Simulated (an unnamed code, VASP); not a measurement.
**Na3Ti in VASP and in the unnamed code**

The input INCAR:

```
  PREC = Accurate
  ENCUT = 600
  EDIFF = 1E-6
  ISMEAR = 0
  SIGMA = 0.1
  LREAL = False
  LASPH = True
  NELM = 80
  ALGO = Normal
  ISIF = 3
  LWAVE = False
  LCHARG = False
  GGA = PE
  IBRION = 2
  NSW = 90
  EDIFFG = -0.04
```

The input KPOINTS:

```
regular mesh
0
Gamma
  3 3 4
```

POSCAR

```
Na3Ti
1.0
    6.0710700252      0.0000000000      0.0000000000
   -3.0355350126      5.2577008700      0.0000000000
    0.0000000000      0.0000000000      4.8729704147
Na Ti
6 2
Direct
    0.8330000000      0.6660000000      0.2500000000
    0.1670000000      0.8330000000      0.7500000000
    0.3340000000      0.1670000000      0.2500000000
    0.1670000000      0.3340000000      0.7500000000
    0.8330000000      0.1670000000      0.2500000000
    0.6660000000      0.8330000000      0.7500000000
    0.3333333333      0.6666666667      0.2500000000
    0.6666666667      0.3333333333      0.7500000000
```

Input for the unnamed code:

```yaml
crystal:
  lattice:
    - [6.0710700252, 0.0, 0.0]
    - [-3.0355350126, 5.25770087, 0.0]
    - [0.0, 0.0, 4.8729704147]
  atoms:
    - { symbol: Na, position: [0.833, 0.666, 0.25] }
    - { symbol: Na, position: [0.167, 0.833, 0.75] }
    - { symbol: Na, position: [0.334, 0.167, 0.25] }
    - { symbol: Na, position: [0.167, 0.334, 0.75] }
    - { symbol: Na, position: [0.833, 0.167, 0.25] }
    - { symbol: Na, position: [0.666, 0.833, 0.75] }
    - { symbol: Ti, position: [0.3333333333, 0.6666666667, 0.25] }
    - { symbol: Ti, position: [0.6666666667, 0.3333333333, 0.75] }
basis:
  ecutwfc: 420
kpoints:
  mp_grid: { grid: [3, 3, 4] }
hamiltonian:
  xc: pbe
scf:
  occupations: { method: gaussian, width: 0.1 }
  lower_state_search: "off"
output:
  forces: true
  stress: true
  eigenvalues: true
relax:
  adjacent_minimum: "off"
  f_tol: 0.04
  max_steps: 70
  cell: { stress_tol: 0.4 }
```

Alike in both runs: task relaxation of cell and atoms; functional PBE; k mesh 3 × 3 × 4; occupations gaussian, width 0.1 eV; no spin polarisation.

|  | VASP | unnamed code |
| --- | --- | --- |
| version | VASP 6.6.1 | unnamed code |
| potentials or method | VASP PAW PBE potentials, release 64 (Na_pv, Ti_sv) | scalar-relativistic, plane waves, PAW |
| plane-wave cutoff (eV) | 600 | 420 |
| valence electrons in the cell | 66 | 78 |

The unnamed code gave:

| Item | Value |
| --- | --- |
| gap on the k mesh at the Fermi level, each at its own relaxed structure (eV) | none |
| relaxed volume (Å³/atom) | 28.15 |
| relaxed length of the cell vector where the two differ most in proportion (Å) | 5.547 |

Which values does VASP return?

gap on the k mesh at the Fermi level, each at its own relaxed structure (eV): none; relaxed volume (Å³/atom): 28.57; relaxed length of the cell vector where the two differ most in proportion (Å): 5.589.

A gap of «none» marks a metal or a gap that the smearing closes. VASP's potentials hold 66 valence electrons a cell and the unnamed code's 78, so a difference there can come from the potentials and not from the codes.

The k mesh is coarse, so the values compare programs but aren't converged. Noted on VASP's run: the volume moved by over 15 %.

Run times:

- unnamed code: 25 s of wall time on 1 thread of an Arm Neoverse V2, started by `dft run input.yaml --threads 1 --pin off --max-ram 2560MiB --backend cpu --events-out ev --progress --plain --runs-dir out`.

Each run was timed once on a shared host, so it is rough. The unnamed code's time covers its whole relaxation, of 7 steps. The unnamed code was a development build. These times show the scale of the cost.
